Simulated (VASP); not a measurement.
# Al2Ru (Cm) in VASP: further runs

Al2Ru is run at these levels: PBEsol; tasks: single point.

All numbers are computed with VASP 6.6.1; they aren't measurements. Logs are shortened: lines on timing, memory, paths and dates and some standing lists are left out, and cuts for length are marked.

**1. The cell of the first run**

The structure is monoclinic, space group Cm (No. 8). Conventional cell: a = 9.002 Å, b = 3.121 Å, c = 3.121 Å, α = 90.00°, β = 110.28°, γ = 90.00°. Within 3.4 Å of Al (site symmetry m) lie 5 Ru at 2.58 to 2.88 Å and 9 Al at 2.67 to 3.12 Å. Al (site symmetry m) has 5 Ru at 2.57 to 2.88 Å and 9 Al at 2.67 to 3.12 Å within 3.4 Å. Ru (site symmetry m) has 10 Al at 2.57 to 2.88 Å and 4 Ru at 3.12 Å within 3.4 Å.

**2. Single point, PBEsol**

Contents of INCAR:

```
PREC     = Accurate       # precision mode
ENCUT    = 520            # plane-wave cutoff, eV
EDIFF    = 1E-6           # SCF threshold, eV
ISMEAR   = -1             # smearing method
SIGMA    = 0.1            # smearing width, eV
LREAL    = F              # projectors in reciprocal space
LASPH    = T              # aspherical terms in the spheres
NELM     = 60             # most SCF steps
ALGO     = Normal         # electronic algorithm
ISIF     = 2              # what is computed and relaxed
LWAVE    = F              # write WAVECAR
LCHARG   = F              # write CHGCAR
GGA      = PS             # functional
NBANDS   = 17             # bands
```

Contents of KPOINTS:

```
Automatic mesh
0
Gamma
  15 15 15
```

Contents of POSCAR:

```
Al2Ru
1.0
   -1.5604216200      1.5604216200      4.2218055900
    1.5604216200     -1.5604216200      4.2218055900
    1.5604216200      1.5604216200     -4.2218055900
Al Ru
2 1
Direct
    0.6592021900      0.6592021900      0.0000000000
    0.3407978100      0.3488084655      0.0080106555
    0.0000000000      0.0000000000      0.0000000000
```

Potentials or basis: VASP PAW PBE potentials, release 64 (Al, Ru_pv).

Command:

```
> cat potpaw_PBE.64/Al/POTCAR potpaw_PBE.64/Ru_pv/POTCAR > POTCAR
> mpirun -np 1 vasp_std > vasp.out
```

OUTCAR:

```text
PREC = Accurate
   ENCUT = 520
   EDIFF = 1E-6
   ISMEAR = -1
   LREAL = F
   LASPH = T
   NELM = 60
   ISIF = 2
   GGA = PS

 ion  position               nearest neighbor table
   1  0.659  0.659  0.000-   3 2.58   3 2.58   3 2.58   3 2.58   2 2.67   2 2.67   2 2.69   2 2.70
                             2 2.70   3 2.88
   2  0.341  0.349  0.008-   3 2.57   3 2.57   3 2.60   3 2.60   1 2.67   1 2.67   1 2.69   1 2.70
                             1 2.70   3 2.88
   3  0.000  0.000  0.000-   2 2.57   2 2.57   1 2.58   1 2.58   1 2.58   1 2.58   2 2.60   2 2.60
                             1 2.88   2 2.88

  LATTYP: Found a body centered tetragonal cell.
 ALAT       =     3.1208432400
 C/A-ratio  =     2.7055544065

  Lattice vectors:

 A1 = (  -1.5604216200,   1.5604216200,   4.2218055900)
 A2 = (   1.5604216200,  -1.5604216200,   4.2218055900)
 A3 = (   1.5604216200,   1.5604216200,  -4.2218055900)

Analysis of symmetry for initial positions (statically):
=====================================================================
 Subroutine PRICEL returns:
 Original cell was already a primitive cell.

 Routine SETGRP: Setting up the symmetry group for a
 body centered tetragonal supercell.

 Subroutine GETGRP returns: Found  2 space group operations
 (whereof  2 operations were pure point group operations)
 out of a pool of 16 trial point group operations.

The static configuration has the point symmetry C_1h.

Analysis of symmetry for dynamics (positions and initial velocities):
=====================================================================
 Subroutine PRICEL returns:
 Original cell was already a primitive cell.

 Routine SETGRP: Setting up the symmetry group for a
 body centered tetragonal supercell.

 Subroutine GETGRP returns: Found  2 space group operations
 (whereof  2 operations were pure point group operations)
 out of a pool of 16 trial point group operations.

The dynamic configuration has the point symmetry C_1h.

 Subroutine INISYM returns: Found  2 space group operations
 (whereof  2 operations are pure point group operations),
 and found     1 'primitive' translations

----------------------------------------------------------------------------------------

                                     Primitive cell

  volume of cell :      41.1190

  direct lattice vectors                    reciprocal lattice vectors
    -1.560421620  1.560421620  4.221805590     0.000000000  0.320426219  0.118432739
     1.560421620 -1.560421620  4.221805590     0.320426219  0.000000000  0.118432739
[... 83 lines left out ...]
   LSORBIT =      F    spin-orbit coupling
   LASPH  =      T    aspherical Exc in radial PAW
   ENCUT  =  520.0 eV  38.22 Ry    6.18 a.u.   8.86  8.86  8.86*2*pi/ulx,y,z
   NELM   =     60;   NELMIN=  2; NELMDL= -5     # of ELM steps
   EDIFF  = 0.1E-05   stopping-criterion for ELM
   LREAL  =      F    real-space projection
   EDIFFG = 0.1E-04   stopping-criterion for IOM
   NSW    =      0    number of steps for IOM
   IBRION =     -1    ionic relax: 0-MD 1-quasi-New 2-CG
   NFREE  =      0    steps in history (QN), initial steepest desc. (CG)
   ISIF   =      2    stress and relaxation
   ISYM   =      2    0-nonsym 1-usesym 2-fastsym
   POTIM  = 0.5000    time-step for ionic-motion
   TEBEG  =    0.0;   TEEND  =   0.0 temperature during run
   PSTRESS=    0.0 pullay stress
   NELECT =      20.0000    total number of electrons
   NUPDOWN=      -1.0000    fix difference up-down
   EMIN   =  10.00;   EMAX   =-10.00  energy-range for DOS
   EFERMI =   0.00;   METHOD = LEGACY
   ISMEAR =    -1;   SIGMA  =   0.10  broadening in eV -4-tet -1-fermi 0-gaus
   EFERMI_NEDOS =   21; number of points for ismear=-14 and -15
   IALGO  =     38    algorithm
   IMIX   =      4    mixing-type and parameters
     AMIX     =   0.40;   BMIX     =  1.00
     AMIX_MAG =   1.60;   BMIX_MAG =  1.00
  volume/ion in A,a.u.               =      13.71        92.49
  Fermi-wavevector in a.u.,A,eV,Ry     =   1.287471  2.432967 22.552766  1.657582
  Thomas-Fermi vector in A             =   2.419483
   LORBIT       =      0    0 simple, 1 ext, 2 COOP (PROOUT), +10 PAW based schemes
   GGA     = PS    functional components
   LHFCALC =     F    Hartree Fock is set to
   AEXX    =    0.0000 exact exchange contribution
   IVDW    =     0    specifies the selected vdW correction
   LEPSILON=     F    determine dielectric tensor
   LRPA    =     F    only Hartree local field effects (RPA)
 non-spin polarized calculation
  energy-cutoff  :      520.00
  volume of cell :       41.12
 maximum number of plane-waves:      1123
   NGX = 17   NGY = 17   NGZ = 17

 number of electron      19.9999999 magnetization

 Free energy of the ion-electron system (eV)
  ---------------------------------------------------
  ext. energy  EPLUGINS =         0.00000000
  ---------------------------------------------------
  free energy    TOTEN  =       -20.33158881 eV

  energy without entropy =      -20.31802058  energy(sigma->0) =      -20.32480469

 E-fermi :  10.4648     XC(G=0): -12.0212

 val. band max:       10.4067171159   @ k =  -0.3333   0.2000   0.0667
 cond. band min:      10.4841722844   @ k =   0.0000  -0.0667  -0.2000
 fundamental gap:      0.0774551685
 Fermi energy:        10.4648133744

 k-point     1 :       0.0000    0.0000    0.0000
  band No.  band energies     occupation
      1     -32.0363      2.00000
      2     -32.0359      2.00000
      3     -31.9623      2.00000
      4      -0.4012      2.00000
      5       5.0940      2.00000
      6       6.7051      2.00000
[... 457 lines left out ...]
      4      -0.2148      2.00000
      5       5.1162      2.00000
      6       6.7607      2.00000
[... 9 lines left out ...]
     16      17.8720      0.00000
     17      19.3611      0.00000

 [... further k-points ...]
[... 5 lines left out ...]
  --------------------------------------------------------------------------------------
  -------------------------------------------------------------------------------------
  Total        0.0088106      0.0158424     -0.2325135      0.0000000      0.0000000     -0.0056018
  in kB        0.3433019      0.6172889     -9.0597585      0.0000000      0.0000000     -0.2182710
  external PRESSURE =      -2.6997226 kB  Pullay stress =       0.0000000 kB

 VOLUME and BASIS-vectors are now :
 -----------------------------------------------------------------------------
  energy-cutoff  :      520.00
  volume of cell :       41.12
      direct lattice vectors                 reciprocal lattice vectors
    -1.560421620  1.560421620  4.221805590     0.000000000  0.320426219  0.118432739
     1.560421620 -1.560421620  4.221805590     0.320426219  0.000000000  0.118432739
     1.560421620  1.560421620 -4.221805590     0.320426219  0.320426219  0.000000000

 POSITION                                       TOTAL-FORCE (eV/Angst)
 -----------------------------------------------------------------------------------
      0.00000      0.00000      5.56605         0.080645     -0.000000     -0.070407
      0.02500      0.00000      2.87756        -0.191357      0.000000      0.066484
      0.00000      0.00000      0.00000         0.110713      0.000000      0.003923
 -----------------------------------------------------------------------------------
    total drift:                               -0.000037      0.000000     -0.000002

  FREE ENERGIE OF THE ION-ELECTRON SYSTEM (eV)
  ---------------------------------------------------
  free  energy   TOTEN  =       -20.3315888065 eV

  energy  without entropy=      -20.3180205830  energy(sigma->0) =      -20.32480469
```

Wall time 5.7 min (1 thread of Intel Xeon 6975P-C (Granite Rapids), shared host); peak memory 0.68 GiB.

What came out:

| Property | Result |
| --- | --- |
| Free energy | -20.3316 eV |
| Pressure | -0.3 GPa |
| Largest force | 0.203 eV/Å |
| Band gap on the k mesh | zero (band 10 reaches 10.63 eV, above the bottom of band 11 at 10.54 eV) |

Forces in eV/Å, atoms in the order of the input:
```
Al   0.081  0.000 -0.070
Al  -0.191  0.000  0.066
Ru   0.111  0.000  0.004
```

Levels at points of the mesh, in eV from the Fermi level:
```csv
k point,band 8,band 9,band 10,band 11,band 12,band 13
"(0.00, 0.00, 0.00)",-1.92,-1.91,-0.88,2.46,4.72,6.18
```

Caveat: the PAW data sets were made with another functional, which shifts forces and pressure a little.

**3. Single point, PBEsol**

Contents of INCAR:

```
SYSTEM = Al2Ru
ALGO = Normal
EDIFF = 1E-6
ENCUT = 520
GGA = PS
ISIF = 2
ISMEAR = -1
LASPH = .TRUE.
LCHARG = .FALSE.
LREAL = .FALSE.
LWAVE = .FALSE.
NBANDS = 17
NELM = 100
PREC = Accurate
SIGMA = 0.1
```

Contents of KPOINTS:

```
k-points
0
G
  15 15 15
  0 0 0
```

Changes to POSCAR since step 2:

```diff
@@ -9,3 +9,3 @@
     0.6592021900      0.6592021900      0.0000000000
-    0.3407978100      0.3488084655      0.0080106555
+    0.3407978100      0.3247764990     -0.0160213110
     0.0000000000      0.0000000000      0.0000000000
```

Potentials or basis: VASP PAW PBE potentials, release 64 (Al, Ru_pv).

Command:

```
> cat potpaw_PBE.64/Al/POTCAR potpaw_PBE.64/Ru_pv/POTCAR > POTCAR
> mpirun -np 1 vasp_std > vasp.out
```

Run time: 9.6 min. Hardware: 1 thread of AMD EPYC 9R45 (Zen 5), shared host; peak memory 0.66 GiB.

The run converged. Its results:

```
Free energy            : -20.3244 eV
Pressure               : -0.2 GPa
Largest force          : 0.388 eV/Å
Band gap on the k mesh : zero (band 10 reaches 10.63 eV, above the bottom of band 11 at 10.54 eV)
```

Forces in eV/Å, atoms in the order of the input:
```
Al  -0.161  0.000 -0.079
Al   0.383  0.000  0.064
Ru  -0.221  0.000  0.016
```

Stress tensor (GPa, compression positive):
```
 0.07  0.00  0.04
 0.00  0.18  0.00
 0.04  0.00 -0.82
```

Levels at points of the mesh, in eV from the Fermi level:
| k point | band 7 | band 8 | band 9 | band 10 | band 11 | band 12 | band 13 | band 14 |
| --- | --- | --- | --- | --- | --- | --- | --- | --- |
| (0.00, 0.00, 0.00) | -1.94 | -1.93 | -1.90 | -0.88 | 2.45 | 4.71 | 6.19 | 6.19 |

Caveat: the PAW data sets were made with another functional, which shifts forces and pressure a little.
